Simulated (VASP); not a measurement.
Crystal: Al6O.

```xyz
7
Lattice="2.8272 -0.0251 0.0013 -1.4354 2.4905 -0.0511 0.0063 -0.2923 14.8141" Properties=species:S:1:pos:R:3 pbc="T T T"
Al    0.0008    1.6845    0.9614
Al    0.0179   -0.3169   12.7587
Al    1.4596    0.5645   10.4504
Al   -0.0230   -0.0682    5.6196
Al   -0.0447    1.4792    7.9953
Al    1.3509    0.7355    3.3106
O     2.8668    0.0143    0.0037
```

```yaml
Program: VASP 6.6.1
Task: relaxation of cell and atoms
Functional: PBE
Potentials_or_basis: VASP PAW PBE potentials, release 64 (Al, O)
Cutoff: 600 eV
k_mesh: 12 × 12 × 2
Occupations: gaussian, width 0.2 eV
Spin: no spin polarisation
```

At the start: pressure 0.5 GPa; volume 14.82 Å³/atom.

Question: Where does the relaxation end?

Answer: Over 16 steps the energy falls by 14.6 meV/atom and the volume is 14.92 Å³/atom (+0.7 %); space group P1 (No. 1, to 0.1 Å) before, P3m1 (No. 156, to 0.1 Å).

Step by step:
| step | energy change (eV) | largest force (eV/Å) | pressure (GPa) | volume (Å³) |
| --- | --- | --- | --- | --- |
| 1 | 0.0000 | 0.5085 | 0.51 | 103.73 |
| 2 | -0.0559 | 0.3345 | -0.01 | 104.43 |
| 3 | -0.0739 | 0.4512 | -0.36 | 105.13 |
| 4 | -0.0871 | 0.1629 | -0.21 | 104.73 |
| 5 | -0.0887 | 0.1805 | -0.12 | 104.53 |
| 6 | -0.0937 | 0.1252 | 0.14 | 104.22 |
| 7 | -0.0961 | 0.0999 | 0.52 | 103.81 |
| 8 | -0.0989 | 0.0626 | -0.12 | 104.47 |
| 9 | -0.0989 | 0.0612 | -0.22 | 104.58 |
| 10 | -0.1004 | 0.0395 | -0.09 | 104.48 |
| 11 | -0.1007 | 0.0741 | -0.01 | 104.42 |
| 12 | -0.1012 | 0.0295 | 0.00 | 104.36 |
| 13 | -0.1013 | 0.0299 | 0.01 | 104.34 |
| 14 | -0.1015 | 0.0265 | 0.02 | 104.34 |
| 15 | -0.1019 | 0.0333 | 0.04 | 104.35 |
| 16 | -0.1021 | 0.0153 | -0.01 | 104.41 |

Final structure:
```yaml
crystal:
  lattice:
    - [2.87792, 0.00214, 0.00172]
    - [-1.43701, 2.49650, -0.00418]
    - [0.00892, -0.02144, 14.52592]
  atoms:
    - { symbol: Al, position: [0.33575, 0.66844, 0.06938] }
    - { symbol: Al, position: [0.00482, 0.99867, 0.86220] }
    - { symbol: Al, position: [0.66535, 0.32493, 0.69908] }
    - { symbol: Al, position: [0.99456, 0.00306, 0.38147] }
    - { symbol: Al, position: [0.33008, 0.66297, 0.54074] }
    - { symbol: Al, position: [0.66682, 0.34032, 0.22406] }
    - { symbol: O, position: [0.00262, 0.00161, 0.00407] }
```

Cost: the PBE cell relaxation behind this (7 atoms in its input) took 19 min of wall time on one MPI rank of Intel Xeon 6975P-C (Granite Rapids). The command was `mpirun -np 1 vasp_std > vasp.out`. The host was shared, so the time is rough.
